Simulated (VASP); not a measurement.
# SnBi2O2 (P6/mmm) in VASP: notebook, part 2 of 2

VASP 6.6.1.

## 3. Single point, PBE

This run uses another cell than the first one, of 39.65 Å³/atom.

INCAR

```
ALGO = Normal ; EDIFF = 1E-6
ENCUT = 600 ; GGA = PE
GGA_COMPAT = False ; ISIF = 2
ISMEAR = 0 ; LASPH = True
LCHARG = False ; LREAL = False
LWAVE = False ; NBANDS = 36
NELM = 120 ; PREC = Accurate
SIGMA = 0.2
```

KPOINTS

```
k-points
0
Gamma
  4 4 2
```

POSCAR

```
SnBi2O2
1.0
    5.7190730259     -0.0000000038      0.0000000000
   -2.8595365097      4.9528625284      0.0000000000
    0.0000000000      0.0000000000      6.9982403867
Sn Bi O
1 2 2
Direct
    0.0000000000      0.0000000000      0.5000000000
    0.3333333333      0.6666666667      0.5000000000
    0.6666666667      0.3333333333      0.5000000000
    0.0000000000      0.0000000000      0.7678101687
    0.0000000000      0.0000000000      0.2321898313
```

Potentials or basis: VASP PAW PBE potentials, release 64 (Sn_d, Bi_d, O).

Command:

```console
cat potpaw_PBE.64/Sn_d/POTCAR potpaw_PBE.64/Bi_d/POTCAR potpaw_PBE.64/O/POTCAR > POTCAR
mpirun -np 1 vasp_std > vasp.out
```

OUTCAR:

```text
EDIFF = 1E-6
   ENCUT = 600
   GGA = PE
   ISIF = 2
   ISMEAR = 0
   LASPH = True
   LREAL = False
   NELM = 120
   PREC = Accurate

 ion  position               nearest neighbor table
   1  0.000  0.000  0.500-   4 1.87   5 1.87   2 3.30   3 3.30   2 3.30   3 3.30   3 3.30   2 3.30

   2  0.333  0.667  0.500-   3 3.30   3 3.30   1 3.30   1 3.30   1 3.30   3 3.30
   3  0.667  0.333  0.500-   2 3.30   2 3.30   1 3.30   1 3.30   1 3.30   2 3.30
   4  0.000  0.000  0.768-   1 1.87
   5  0.000  0.000  0.232-   1 1.87

  LATTYP: Found a hexagonal cell.
 ALAT       =     5.7190730259
 C/A-ratio  =     1.2236669046

  Lattice vectors:

 A1 = (   5.7190730259,  -0.0000000038,   0.0000000000)
 A2 = (  -2.8595365097,   4.9528625284,   0.0000000000)
 A3 = (   0.0000000000,   0.0000000000,   6.9982403867)

Analysis of symmetry for initial positions (statically):
=====================================================================
 Subroutine PRICEL returns:
 Original cell was already a primitive cell.

 Routine SETGRP: Setting up the symmetry group for a
 hexagonal supercell.

 Subroutine GETGRP returns: Found 24 space group operations
 (whereof 24 operations were pure point group operations)
 out of a pool of 24 trial point group operations.

The static configuration has the point symmetry D_6h.

Analysis of symmetry for dynamics (positions and initial velocities):
=====================================================================
 Subroutine PRICEL returns:
 Original cell was already a primitive cell.

 Routine SETGRP: Setting up the symmetry group for a
 hexagonal supercell.
[... 107 lines left out ...]
   EMIN   =  10.00;   EMAX   =-10.00  energy-range for DOS
   EFERMI =   0.00;   METHOD = LEGACY
   ISMEAR =     0;   SIGMA  =   0.20  broadening in eV -4-tet -1-fermi 0-gaus
   EFERMI_NEDOS =   21; number of points for ismear=-14 and -15
   IALGO  =     38    algorithm
   IMIX   =      4    mixing-type and parameters
     AMIX     =   0.40;   BMIX     =  1.00
     AMIX_MAG =   1.60;   BMIX_MAG =  1.00
  volume/ion in A,a.u.               =      39.65       267.55
  Fermi-wavevector in a.u.,A,eV,Ry     =   1.074189  2.029922 15.699509  1.153881
  Thomas-Fermi vector in A             =   2.210010
   LORBIT       =      0    0 simple, 1 ext, 2 COOP (PROOUT), +10 PAW based schemes
   GGA     = PE    functional components
   LHFCALC =     F    Hartree Fock is set to
   AEXX    =    0.0000 exact exchange contribution
   IVDW    =     0    specifies the selected vdW correction
   LEPSILON=     F    determine dielectric tensor
   LRPA    =     F    only Hartree local field effects (RPA)
 non-spin polarized calculation
 Gauss-broadening in eV      SIGMA  =   0.20
  energy-cutoff  :      600.00
  volume of cell :      198.23
 maximum number of plane-waves:      6664
 NGX is ok and might be reduce to    48

 number of electron      56.0000017 magnetization

 Free energy of the ion-electron system (eV)
  ---------------------------------------------------
  ext. energy  EPLUGINS =         0.00000000
  ---------------------------------------------------
  free energy    TOTEN  =       -20.01636578 eV

  energy without entropy =      -19.93075990  energy(sigma->0) =      -19.97356284

 E-fermi :   0.8126     XC(G=0):  -6.8343

 val. band max:        0.7923807345   @ k =   0.5000  -0.0000   0.0000
 cond. band min:       0.8978495522   @ k =   0.5000  -0.0000   0.5000
 fundamental gap:      0.1054688177
 Fermi energy:         0.8126475003

 k-point     1 :       0.0000    0.0000    0.0000
  band No.  band energies     occupation
      1     -22.3030      2.00000
      2     -22.2968      2.00000
      3     -22.2968      2.00000
      4     -22.2560      2.00000
      5     -22.2560      2.00000
      6     -22.2194      2.00000
[... 301 lines left out ...]
     35       6.0443      0.00000
     36       8.0890      0.00000

------------------------ aborting loop because EDIFF is reached ----------------------------------------

  FORCE on cell =-STRESS in cart. coord.  units (eV):
  Direction    XX          YY          ZZ          XY          YZ          ZX
  --------------------------------------------------------------------------------------
  -------------------------------------------------------------------------------------
  Total        0.3078108      0.3078108      0.4118121     -0.0000000      0.0000000      0.0000000
  in kB        2.4878466      2.4878466      3.3284257     -0.0000000      0.0000000      0.0000000
  external PRESSURE =       2.7680397 kB  Pullay stress =       0.0000000 kB

 VOLUME and BASIS-vectors are now :
 -----------------------------------------------------------------------------
  energy-cutoff  :      600.00
  volume of cell :      198.23
      direct lattice vectors                 reciprocal lattice vectors
     5.719073026 -0.000000004  0.000000000     0.174853511  0.100951722  0.000000000
    -2.859536510  4.952862528  0.000000000     0.000000000  0.201903444  0.000000000
     0.000000000  0.000000000  6.998240387     0.000000000  0.000000000  0.142893062

 POSITION                                       TOTAL-FORCE (eV/Angst)
 -----------------------------------------------------------------------------------
      0.00000      0.00000      3.49912        -0.000000      0.000000      0.000000
      0.00000      3.30191      3.49912        -0.000000     -0.000000     -0.000000
      2.85954      1.65095      3.49912         0.000000      0.000000      0.000000
      0.00000      0.00000      5.37332         0.000000     -0.000000      0.062300
      0.00000      0.00000      1.62492        -0.000000      0.000000     -0.062300
 -----------------------------------------------------------------------------------
    total drift:                                0.000000      0.000000      0.000000

  FREE ENERGIE OF THE ION-ELECTRON SYSTEM (eV)
  ---------------------------------------------------
  free  energy   TOTEN  =       -20.0163657793 eV

  energy  without entropy=      -19.9307599049  energy(sigma->0) =      -19.97356284
```

stdout:

```text
POSCAR found type information on POSCAR SnBiO
 POSCAR found :  3 types and       5 ions
 scaLAPACK will be used
 LDA part: xc-table for (Slater+PW92), standard interpolation
 POSCAR, INCAR and KPOINTS ok, starting setup
 FFT: planning ... GRIDC
 FFT: planning ... GRID_SOFT
 FFT: planning ... GRID
 WAVECAR not read
 entering main loop
```

Wall time 2 min (1 thread of Intel Xeon 8481C, shared host); peak memory 0.38 GiB.

What came out:

* Free energy: -20.0164 eV
* Pressure: 0.3 GPa
* Largest force: 0.062 eV/Å
* Band gap on the k mesh: 0.11 eV (least direct gap 0.14 eV)

Forces on the atoms (eV/Å):
```
Sn   0.000  0.000  0.000
Bi   0.000  0.000  0.000
Bi   0.000  0.000  0.000
O    0.000  0.000  0.062
O    0.000  0.000 -0.062
```

Stress tensor (GPa, compression positive):
```
0.25 0.00 0.00
0.00 0.25 0.00
0.00 0.00 0.33
```

Levels at points of the mesh, in eV from the valence-band top:
```csv
k point,band 24,band 25,band 26,band 27,band 28,band 29,band 30,band 31,band 32,band 33
"(0.00, 0.00, 0.00)",-2.55,-2.55,-1.37,-1.37,-1.35,0.14,0.14,1.33,1.47,4.63
"(0.50, 0.00, 0.00)",-1.86,-1.39,-1.28,-1.27,0.00,0.18,1.04,2.30,2.68,3.76
"(0.00, 0.00, 0.50)",-2.55,-2.55,-1.47,-1.45,-1.45,0.19,0.19,1.43,1.75,6.35
"(0.50, 0.00, 0.50)",-1.96,-1.48,-1.21,-1.08,-0.04,0.11,1.07,2.30,2.93,3.81
```

Caveat: the k points lie up to 0.45 Å⁻¹ apart; spin-orbit coupling is left out, which moves the levels of the heavy elements.

The gap in the log of VASP goes by the Fermi energy; the results here count the filled bands.